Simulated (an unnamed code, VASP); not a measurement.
# KMgF3: VASP beside the unnamed code

Contents of INCAR:

```
  PREC = Accurate
  ENCUT = 600
  EDIFF = 1E-6
  ISMEAR = 0
  SIGMA = 0.05
  LREAL = False
  LASPH = True
  NELM = 120
  ALGO = Normal
  ISIF = 2
  LWAVE = False
  LCHARG = False
  GGA = PS
  NBANDS = 24
  GGA_COMPAT = False
```

Contents of KPOINTS:

```
Automatic mesh
0
Gamma
  6 6 6
```

The input POSCAR:

```
KMgF3
1.0
    4.2181479020      1.0545369755      1.0545369755
    1.0545369755      4.2181479020      1.0545369755
    1.0545369755      1.0545369755      4.2181479020
K Mg F
1 1 3
Direct
    0.5000000000      0.5000000000      0.5000000000
    0.0000000000      0.0000000000      0.0000000000
    0.5000000000      0.0000000000      0.0000000000
    0.0000000000      0.5000000000      0.0000000000
    0.0000000000      0.0000000000      0.5000000000
```

Input for the unnamed code:

```yaml
crystal:
  lattice:
    - [4.218147902, 1.0545369755, 1.0545369755]
    - [1.0545369755, 4.218147902, 1.0545369755]
    - [1.0545369755, 1.0545369755, 4.218147902]
  atoms:
    - { symbol: K, position: [0.5, 0.5, 0.5] }
    - { symbol: Mg, position: [0.0, 0.0, 0.0] }
    - { symbol: F, position: [0.5, 0.0, 0.0] }
    - { symbol: F, position: [0.0, 0.5, 0.0] }
    - { symbol: F, position: [0.0, 0.0, 0.5] }
basis:
  ecutwfc: 420
kpoints:
  mp_grid: { grid: [6, 6, 6] }
hamiltonian:
  xc: pbesol
scf:
  occupations: { method: gaussian, width: 0.05 }
output:
  forces: true
  stress: true
  eigenvalues: true
```

Alike in both runs: task single point; functional PBEsol; k mesh 6 × 6 × 6; occupations gaussian, width 0.05 eV; no spin polarisation.

|  | VASP | unnamed code |
| --- | --- | --- |
| version | VASP 6.6.1 | unnamed code |
| potentials or method | VASP PAW PBE potentials, release 64 (K_sv, Mg, F) | scalar-relativistic, plane waves, PAW |
| plane-wave cutoff (eV) | 600 | 420 |
| valence electrons in the cell | 32 | 40 |

The unnamed code gave:

- gap on the k mesh at the Fermi level (eV): 0.51
- least direct gap on the mesh (eV): 0.51
- pressure (GPa): 21.9
- traceless stress, the component that is largest in VASP (GPa): -29.62

Problem. Estimate VASP's values.

Solution. gap on the k mesh at the Fermi level (eV): 0.48; least direct gap on the mesh (eV): 0.48; pressure (GPa): 22.2; traceless stress, the component that is largest in VASP (GPa): -30.15.

VASP's potentials were made for PBE, not for PBEsol. The functional is the same, so the differences come from potentials, cutoffs and numerics. VASP's potentials hold 32 valence electrons a cell and the unnamed code's 40, so a difference there can come from the potentials and not from the codes.

How long it took:

- unnamed code: 2.9 s of wall time on 1 thread of an Arm Neoverse V1, started by `dft run input.yaml --threads 1 --pin off --max-ram 2560MiB --backend cpu --events-out ev --progress --plain --runs-dir out`.

Each time is that of a single run on a shared host, so it is rough. A run may also have computed things that aren't shown. The unnamed code was a development build.
